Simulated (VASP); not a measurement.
Wanted: the native input for a VASP 6.6.1 run.

```
Task                   : single point
Functional             : LDA
Potentials or basis    : VASP PAW LDA potentials, release 64 (Cu)
Cutoff                 : 600 eV
k mesh                 : 3 × 3 × 1
Occupations            : fermi-dirac, width 0.1 eV
Spin                   : no spin polarisation
Dipole correction      : no
Further INCAR settings : ALGO = Normal; EDIFF = 1e-06; NBANDS = 30
```

The structure of Cu lies in POSCAR:

```
Cu
1.0
    2.5307640000      0.0000000000      0.0000000000
   -1.2653820000      2.1917059150      0.0000000000
    0.0000000000      0.0000000000      8.2618150000
Cu
4
Direct
    0.0000000000      0.0000000000      0.0000000000
    0.3333330000      0.6666670000      0.2500000000
    0.0000000000      0.0000000000      0.5000000000
    0.6666670000      0.3333330000      0.7500000000
```

This isn't the form of Cu at room conditions, which is fcc.

One way to write it, as run:

INCAR

```
PREC = Accurate
ENCUT = 600
EDIFF = 1E-6
ISMEAR = -1
SIGMA = 0.1
LREAL = False
LASPH = True
NELM = 120
ALGO = Normal
ISIF = 2
LWAVE = False
LCHARG = False
NBANDS = 30
GGA_COMPAT = False
```

KPOINTS

```
regular mesh
0
Gamma
  3 3 1
```

Potentials or basis: VASP PAW LDA potentials, release 64 (Cu).

Launch:

```console
$ cat potpaw_LDA.64/Cu/POTCAR > POTCAR
$ mpirun -np 1 vasp_std > vasp.out
```

It gave:

```json
{"Pressure": "-8.4 GPa", "Band gap on the k mesh": "zero (bands 22 and 23 overlap by 5.03 eV)"}
```

Caveat: the k points lie up to 0.96 Å⁻¹ apart, too coarse for converged energies and pressures of a metal.

It took 6.8 s on 1 thread of Intel Xeon 8481C, with other jobs on the host, peak memory 0.14 GiB.
